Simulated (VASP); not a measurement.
# SnS2 (P-3m1) in VASP: notebook

The runs below take SnS2 through single point, with PBE+D3(BJ).

Program: VASP 6.6.1. These are calculated values, not measurements. Logs are shortened: lines on timing, memory, paths and dates and some standing lists are left out, and cuts for length are marked.

### 1 The cell of the first run

It takes space group P-3m1 (No. 164, trigonal). The conventional cell has a = 3.670 Å, b = 3.670 Å, c = 5.800 Å, α = 90.00°, β = 90.00°, γ = 120.00°. Within 3.4 Å of Sn (site symmetry -3m) lie 6 S at 2.58 Å. S (site symmetry 3m) has 3 Sn at 2.58 Å within 3.4 Å.

### 2 Single point, PBE+D3(BJ)

The input, INCAR:

```
SYSTEM = SnS2
ALGO = Normal
EDIFF = 1E-6
ENCUT = 500
GGA = PE
GGA_COMPAT = .False.
ISIF = 2
ISMEAR = 0
IVDW = 12
KPAR = 4
LASPH = .True.
LCHARG = .False.
LREAL = .False.
LWAVE = .False.
NBANDS = 64
NELM = 120
PREC = Accurate
SIGMA = 0.05
```

The input, KPOINTS:

```
k-points
0
Gamma
  6 6 6
  0 0 0
```

The input, POSCAR:

```
SnS2
1.0
   -3.6697414776      0.0000000000      5.7999210185
   -3.6697414776      0.0000000000     -5.7999210185
    3.6697414776     -6.3561786898      0.0000000000
Sn S
4 8
Direct
    0.5000000000      0.5000000000      0.5000000000
    0.5000000000      0.5000000000      0.0000000000
    0.0000000000      0.0000000000      0.5000000000
    0.0000000000      0.0000000000      0.0000000000
    0.2940946261      0.0392387073      0.3333333333
    0.2940946261      0.0392387073      0.8333333333
    0.7940946261      0.5392387073      0.3333333333
    0.7940946261      0.5392387073      0.8333333333
    0.7059053739      0.9607612927      0.1666666667
    0.7059053739      0.9607612927      0.6666666667
    0.2059053739      0.4607612927      0.1666666667
    0.2059053739      0.4607612927      0.6666666667
```

Potentials or basis: VASP PAW PBE potentials, release 64 (Sn_d, S).

Run with:

```
cat potpaw_PBE.64/Sn_d/POTCAR potpaw_PBE.64/S/POTCAR > POTCAR
mpirun -np 4 vasp_std > vasp.out
```

OUTCAR:

```text
SYSTEM = SnS2
   EDIFF = 1E-6
   ENCUT = 500
   GGA = PE
   ISIF = 2
   ISMEAR = 0
   IVDW = 12
   LASPH = .True.
   LREAL = .False.
   NELM = 120
   PREC = Accurate
 IVDW          = 12

 ion  position               nearest neighbor table
   1  0.500  0.500  0.500-   8 2.58  11 2.58  10 2.58   5 2.58   7 2.58  12 2.58   2 3.67   4 3.67
                             2 3.67   4 3.67   3 3.67   3 3.67
   2  0.500  0.500  0.000-   7 2.58  12 2.58   9 2.58   6 2.58  11 2.58   8 2.58   1 3.67   3 3.67
                             1 3.67   3 3.67   4 3.67   4 3.67
   3  0.000  0.000  0.500-   6 2.58   9 2.58   7 2.58  12 2.58  10 2.58   5 2.58   2 3.67   4 3.67
                             4 3.67   2 3.67   1 3.67   1 3.67
   4  0.000  0.000  0.000-   5 2.58  10 2.58   8 2.58  11 2.58   6 2.58   9 2.58   1 3.67   3 3.67
                             3 3.67   1 3.67   2 3.67   2 3.67
   5  0.294  0.039  0.333-   4 2.58   1 2.58   3 2.58
   6  0.294  0.039  0.833-   3 2.58   2 2.58   4 2.58
   7  0.794  0.539  0.333-   2 2.58   3 2.58   1 2.58
   8  0.794  0.539  0.833-   1 2.58   4 2.58   2 2.58
   9  0.706  0.961  0.167-   3 2.58   2 2.58   4 2.58
  10  0.706  0.961  0.667-   4 2.58   1 2.58   3 2.58
  11  0.206  0.461  0.167-   1 2.58   4 2.58   2 2.58
  12  0.206  0.461  0.667-   2 2.58   3 2.58   1 2.58

  LATTYP: Found a face centered orthorhombic cell.
 ALAT       =     7.3394829552
 B/A-ratio  =     1.5804712822
 C/A-ratio  =     1.7320508076

  Lattice vectors:

 A1 = (   0.0000000000,  -6.3561786898,  -5.7999210185)
 A2 = (  -3.6697414776,  -6.3561786898,   0.0000000000)
 A3 = (  -3.6697414776,   0.0000000000,  -5.7999210185)

Analysis of symmetry for initial positions (statically):
=====================================================================
 Subroutine PRICEL returns following result:

  LATTYP: Found a hexagonal cell.
 ALAT       =     3.6697414776
 C/A-ratio  =     1.5804712822

  Lattice vectors:

 A1 = (  -1.8348707388,   3.1780893449,   0.0000000000)
 A2 = (   3.6697414776,   0.0000000000,   0.0000000000)
 A3 = (   0.0000000000,   0.0000000000,  -5.7999210185)

   4 primitive cells build up your supercell.

 Routine SETGRP: Setting up the symmetry group for a
 face centered orthorhombic supercell.

 Subroutine GETGRP returns: Found  4 space group operations
 (whereof  4 operations were pure point group operations)
 out of a pool of  8 trial point group operations.

The static configuration has the point symmetry C_2h.

Analysis of symmetry for dynamics (positions and initial velocities):
=====================================================================
 Subroutine PRICEL returns following result:

  LATTYP: Found a hexagonal cell.
 ALAT       =     3.6697414776
 C/A-ratio  =     1.5804712822

  Lattice vectors:

 A1 = (  -1.8348707388,   3.1780893449,   0.0000000000)
 A2 = (   3.6697414776,   0.0000000000,   0.0000000000)
 A3 = (   0.0000000000,   0.0000000000,  -5.7999210185)

   4 primitive cells build up your supercell.

 Routine SETGRP: Setting up the symmetry group for a
 face centered orthorhombic supercell.

 Subroutine GETGRP returns: Found  4 space group operations
 (whereof  4 operations were pure point group operations)
 out of a pool of  8 trial point group operations.

The dynamic configuration has the point symmetry C_2h.

 Subroutine INISYM returns: Found  4 space group operations
 (whereof  4 operations are pure point group operations),
 and found     4 'primitive' translations

----------------------------------------------------------------------------------------

                                     Primitive cell

  volume of cell :      67.6431

  direct lattice vectors                    reciprocal lattice vectors
    -1.834870739  3.178089345  0.000000000     0.000000000  0.314654464  0.000000000
     3.669741478  0.000000000  0.000000000     0.272498759  0.157327232  0.000000000
     0.000000000  0.000000000 -5.799921019     0.000000000  0.000000000 -0.172416141

  length of vectors
     3.669741478  3.669741478  5.799921019     0.314654464  0.314654464  0.172416141

  position of ions in fractional coordinates (direct lattice)
     0.000000000  0.000000000  0.000000000
     0.333333333  0.666666667  0.745144081
     0.666666667  0.333333333  0.254855919

  ion indices of the primitive-cell ions
   primitive index   ion index
                 1           1
                 2           7
                 3          12

----------------------------------------------------------------------------------------

 KPOINTS: k-points

Automatic generation of k-mesh.
 Grid dimensions read from file:
 generate k-points for:    6    6    6

 Generating k-lattice:

  Cartesian coordinates                     Fractional coordinates (reciprocal lattice)
    -0.022708230 -0.013110603  0.014368012     0.166666667  0.000000000  0.000000000
    -0.022708230 -0.013110603 -0.014368012     0.000000000  0.166666667  0.000000000
     0.000000000 -0.026221205  0.000000000     0.000000000  0.000000000  0.166666667

  Length of vectors
     0.029899688  0.029899688  0.026221205

  Shift w.r.t. Gamma in fractional coordinates (k-lattice)
     0.000000000  0.000000000  0.000000000

 Subroutine IBZKPT returns following result:
 ===========================================

 Found     68 irreducible k-points:

 Following reciprocal coordinates:
            Coordinates               Weight
  0.000000  0.000000  0.000000      1.000000
  0.166667 -0.000000  0.000000      4.000000
  0.000000 -0.166667 -0.000000      4.000000
  0.333333  0.000000  0.000000      4.000000
  0.000000 -0.333333  0.000000      4.000000
  0.500000  0.000000 -0.000000      2.000000
[... 16 lines left out ...]
  0.000000 -0.166667 -0.166667      4.000000
  0.333333  0.000000  0.166667      4.000000
 [... further k-points ...]
   k-points           NKPTS =     68   k-points in BZ     NKDIM =     68   number of bands    NBANDS=     64
   number of dos      NEDOS =    301   number of ions     NIONS =     12
   total plane-waves  NPLWV = 135000
   dimension x,y,z NGX =    50 NGY =   50 NGZ =   54
   dimension x,y,z NGXF=   100 NGYF=  100 NGZF=  108
   ions per type =               4   8
   NGX,Y,Z   is equivalent  to a cutoff of  12.11, 12.11, 12.23 a.u.
   NGXF,Y,Z  is equivalent  to a cutoff of  24.22, 24.22, 24.46 a.u.
 SYSTEM =  SnS2
   PREC   = accura    normal or accurate (medium, high low for compatibility)
   ISTART =      0    job   : 0-new  1-cont  2-samecut
   ICHARG =      2    charge: 1-file 2-atom 10-const
   ISPIN  =      1    spin polarized calculation?
   LNONCOLLINEAR =      F non collinear calculations
   LSORBIT =      F    spin-orbit coupling
   LASPH  =      T    aspherical Exc in radial PAW
   ENCUT  =  500.0 eV  36.75 Ry    6.06 a.u.  12.51 12.51 13.38*2*pi/ulx,y,z
   NELM   =    120;   NELMIN=  2; NELMDL= -5     # of ELM steps
   EDIFF  = 0.1E-05   stopping-criterion for ELM
   LREAL  =      F    real-space projection
   EDIFFG = 0.1E-04   stopping-criterion for IOM
   NSW    =      0    number of steps for IOM
   IBRION =     -1    ionic relax: 0-MD 1-quasi-New 2-CG
   NFREE  =      0    steps in history (QN), initial steepest desc. (CG)
   ISIF   =      2    stress and relaxation
   ISYM   =      2    0-nonsym 1-usesym 2-fastsym
   POTIM  = 0.5000    time-step for ionic-motion
   TEBEG  =    0.0;   TEEND  =   0.0 temperature during run
   PSTRESS=    0.0 pullay stress
   NELECT =     104.0000    total number of electrons
   NUPDOWN=      -1.0000    fix difference up-down
   EMIN   =  10.00;   EMAX   =-10.00  energy-range for DOS
   EFERMI =   0.00;   METHOD = LEGACY
   ISMEAR =     0;   SIGMA  =   0.05  broadening in eV -4-tet -1-fermi 0-gaus
   EFERMI_NEDOS =   21; number of points for ismear=-14 and -15
   IALGO  =     38    algorithm
   IMIX   =      4    mixing-type and parameters
     AMIX     =   0.40;   BMIX     =  1.00
     AMIX_MAG =   1.60;   BMIX_MAG =  1.00
  volume/ion in A,a.u.               =      22.55       152.16
  Fermi-wavevector in a.u.,A,eV,Ry     =   1.190304  2.249349 19.277071  1.416825
  Thomas-Fermi vector in A             =   2.326392
   LORBIT       =      0    0 simple, 1 ext, 2 COOP (PROOUT), +10 PAW based schemes
   GGA     = PE    functional components
   LHFCALC =     F    Hartree Fock is set to
   AEXX    =    0.0000 exact exchange contribution
   IVDW    =    12    specifies the selected vdW correction
   LEPSILON=     F    determine dielectric tensor
   LRPA    =     F    only Hartree local field effects (RPA)
 non-spin polarized calculation
 Gauss-broadening in eV      SIGMA  =   0.05
  energy-cutoff  :      500.00
  volume of cell :      270.57
 maximum number of plane-waves:      6908
   NGX = 25   NGY = 25   NGZ = 27

 number of electron     103.9999999 magnetization

 Free energy of the ion-electron system (eV)
  ---------------------------------------------------
  ext. energy  EPLUGINS =         0.00000000
  ---------------------------------------------------
  free energy    TOTEN  =       -52.61268873 eV

  energy without entropy =      -52.61268873  energy(sigma->0) =      -52.61268873

 E-fermi :   5.1199     XC(G=0):  -9.6667

 val. band max:        4.8565038053   @ k =   0.0000   0.0000   0.1667
 cond. band min:       6.1102077330   @ k =  -0.3333   0.3333   0.1667
 fundamental gap:      1.2537039277
 Fermi energy:         5.1199432967

 k-point     1 :       0.0000    0.0000    0.0000
  band No.  band energies     occupation
      1     -16.2569      2.00000
      2     -16.2569      2.00000
      3     -16.2565      2.00000
      4     -16.1826      2.00000
      5     -16.1826      2.00000
      6     -16.1538      2.00000
[... 56 lines left out ...]
     63      10.2791      0.00000
     64      10.2793      0.00000

 k-point     2 :       0.1667   -0.0000    0.0000
  band No.  band energies     occupation
      1     -16.2515      2.00000
      2     -16.2508      2.00000
      3     -16.2505      2.00000
      4     -16.1866      2.00000
      5     -16.1786      2.00000
      6     -16.1566      2.00000
[... 56 lines left out ...]
     63      10.3885      0.00000
     64      10.5552      0.00000

 k-point     3 :       0.0000   -0.1667   -0.0000
  band No.  band energies     occupation
      1     -16.2515      2.00000
      2     -16.2508      2.00000
      3     -16.2505      2.00000
      4     -16.1866      2.00000
      5     -16.1786      2.00000
      6     -16.1566      2.00000
[... 1396 lines left out ...]
     63      10.6488      0.00000
     64      10.7671      0.00000

 k-point    24 :       0.3333    0.0000    0.1667
  band No.  band energies     occupation
      1     -16.2276      2.00000
      2     -16.2252      2.00000
      3     -16.2226      2.00000
      4     -16.2073      2.00000
      5     -16.1848      2.00000
      6     -16.1663      2.00000
[... 56 lines left out ...]
     63      10.7740      0.00000
     64      10.8665      0.00000

 [... further k-points ...]

------------------------ aborting loop because EDIFF is reached ----------------------------------------

 Edisp (eV)   -3.94177

 E8    (eV) :    -1.6108

  FORCE on cell =-STRESS in cart. coord.  units (eV):
  Direction    XX          YY          ZZ          XY          YZ          ZX
  --------------------------------------------------------------------------------------
  -------------------------------------------------------------------------------------
  Total      -0.25263    -0.25161    -0.15268     0.00000    -0.00026     0.00000
  in kB      -1.49591    -1.48987    -0.90407     0.00000    -0.00151     0.00000
  external pressure =       -1.30 kB  Pullay stress =        0.00 kB

 VOLUME and BASIS-vectors are now :
 -----------------------------------------------------------------------------
  energy-cutoff  :      500.00
  volume of cell :      270.57
      direct lattice vectors                 reciprocal lattice vectors
    -3.669741478  0.000000000  5.799921019    -0.136249380 -0.078663616  0.086208070
    -3.669741478  0.000000000 -5.799921019    -0.136249380 -0.078663616 -0.086208070
     3.669741478 -6.356178690  0.000000000     0.000000000 -0.157327232  0.000000000

 POSITION                                       TOTAL-FORCE (eV/Angst)
 -----------------------------------------------------------------------------------
     -1.83487     -3.17809      0.00000         0.000000      0.000000      0.000000
     -3.66974      0.00000      0.00000         0.000000      0.000000      0.000000
      1.83487     -3.17809      0.00000         0.000000      0.000000      0.000000
      0.00000      0.00000      0.00000         0.000000      0.000000      0.000000
     -0.00000     -2.11873      1.47814        -0.000000     -0.000002     -0.008347
      1.83487     -5.29682      1.47814        -0.000000     -0.000002     -0.008347
     -3.66974     -2.11873      1.47814        -0.000000     -0.000002     -0.008347
     -1.83487     -5.29682      1.47814        -0.000000     -0.000002     -0.008347
     -5.50461     -1.05936     -1.47814         0.000000      0.000002      0.008347
     -3.66974     -4.23745     -1.47814         0.000000      0.000002      0.008347
     -1.83487     -1.05936     -1.47814         0.000000      0.000002      0.008347
      0.00000     -4.23745     -1.47814         0.000000      0.000002      0.008347
 -----------------------------------------------------------------------------------
    total drift:                                0.000000     -0.000000      0.000000

  FREE ENERGIE OF THE ION-ELECTRON SYSTEM (eV)
  ---------------------------------------------------
  free  energy   TOTEN  =       -56.5544601145 eV

  energy  without entropy=      -56.5544601145  energy(sigma->0) =      -56.55446011
```

It took 6.8 min on 4 MPI ranks of Intel Xeon Platinum 8259CL at 2.50GHz (Skylake/Cascade Lake), shared host; peak memory 0.88 GiB.

Results:

| Quantity | Value |
| --- | --- |
| Free energy | -56.5545 eV |
| Pressure | -0.1 GPa |
| Largest force | 0.008 eV/Å |
| Band gap on the k mesh | 1.25 eV |
| Dispersion energy per atom | -0.328 eV |

Forces on the atoms (eV/Å):
```
Sn   0.000  0.000  0.000
Sn   0.000  0.000  0.000
Sn   0.000  0.000  0.000
Sn   0.000  0.000  0.000
S    0.000  0.000 -0.008
S    0.000  0.000 -0.008
S    0.000  0.000 -0.008
S    0.000  0.000 -0.008
S    0.000  0.000  0.008
S    0.000  0.000  0.008
S    0.000  0.000  0.008
S    0.000  0.000  0.008
```

Levels at points of the mesh, in eV from the valence-band top:
| k point | band 49 | band 50 | band 51 | band 52 | band 53 | band 54 | band 55 | band 56 |
| --- | --- | --- | --- | --- | --- | --- | --- | --- |
| (0.00, 0.00, 0.00) | -0.50 | -0.50 | -0.37 | -0.01 | 1.37 | 1.37 | 1.62 | 1.72 |
| (0.50, 0.00, 0.00) | -0.36 | -0.36 | -0.32 | -0.32 | 2.40 | 2.40 | 2.58 | 2.58 |
| (0.00, 0.50, 0.00) | -0.46 | -0.46 | -0.46 | -0.46 | 1.98 | 1.98 | 2.40 | 2.40 |
| (0.50, 0.50, 0.00) | -0.37 | -0.37 | -0.33 | -0.33 | 1.37 | 1.62 | 1.62 | 2.96 |
| (0.00, 0.00, 0.50) | -0.24 | -0.24 | -0.24 | -0.24 | 2.45 | 2.45 | 2.67 | 2.67 |
| (0.50, 0.50, 0.50) | -0.87 | -0.87 | -0.54 | -0.54 | 2.06 | 2.06 | 2.14 | 2.14 |

Caveat: spin-orbit coupling is left out, which moves the levels of the heavy elements. A k mesh can miss the band edges.

### 3 Single point, PBE+D3(BJ)

The input, INCAR:

```
SYSTEM = SnS2
ALGO = Normal
EDIFF = 1E-6
ENCUT = 500
GGA = PE
GGA_COMPAT = .FALSE.
ISIF = 2
ISMEAR = 0
IVDW = 12
LASPH = .TRUE.
LCHARG = .TRUE.
LELF = .TRUE.
LREAL = .FALSE.
LVHAR = .TRUE.
LWAVE = .FALSE.
NBANDS = 20
NELM = 120
PREC = Accurate
SIGMA = 0.01
```

The input, KPOINTS:

```
k-points
0
G
  12 12 6
  0 0 0
```

The input, POSCAR:

```
SnS2
1.0
    3.6133989131      0.0000000000      0.0000000000
   -1.8066994565      3.1292952527      0.0000000000
    0.0000000000      0.0000000000      5.3591435572
Sn S
1 2
Direct
    0.0000000000      0.0000000000      0.0000000000
    0.6666666667      0.3333333333      0.2749456228
    0.3333333333      0.6666666667      0.7250543772
```

Potentials or basis: VASP PAW PBE potentials, release 64 (Sn_d, S).

Run with:

```
cat potpaw_PBE.64/Sn_d/POTCAR potpaw_PBE.64/S/POTCAR > POTCAR
mpirun -np 1 vasp_std > vasp.out
```

Run time: 1.7 min. Hardware: 1 thread of Intel Xeon Platinum 8259CL at 2.50GHz (Skylake/Cascade Lake), shared host; peak memory 0.26 GiB.

The run converged. Its results:

```yaml
Free_energy: -14.0470 eV
Pressure: 4.8 GPa
Largest_force: 0.010 eV/Å
Band_gap_on_the_k_mesh: 0.81 eV (least direct gap 1.54 eV)
Dispersion_energy_per_atom: -0.370 eV
```

Forces in eV/Å, atoms in the order of the input:
```
Sn   0.000  0.000  0.000
S    0.000  0.000 -0.010
S    0.000  0.000  0.010
```

Levels at points of the mesh, in eV from the valence-band top:
| k point | band 10 | band 11 | band 12 | band 13 | band 14 | band 15 | band 16 | band 17 |
| --- | --- | --- | --- | --- | --- | --- | --- | --- |
| (0.00, 0.00, 0.00) | -1.17 | -1.11 | -1.11 | -0.03 | 1.51 | 3.09 | 5.10 | 5.10 |
| (0.50, 0.00, 0.00) | -3.88 | -3.34 | -2.17 | -0.66 | 1.57 | 3.94 | 4.93 | 5.18 |
| (0.00, 0.00, 0.50) | -1.43 | -1.43 | -0.70 | -0.70 | 3.10 | 3.27 | 4.47 | 4.47 |
| (0.50, 0.00, 0.50) | -2.88 | -2.14 | -1.59 | -1.47 | 1.27 | 4.10 | 4.91 | 6.14 |

Caveat: the cell stands under pressure; spin-orbit coupling is left out, which moves the levels of the heavy elements. A k mesh can miss the band edges.
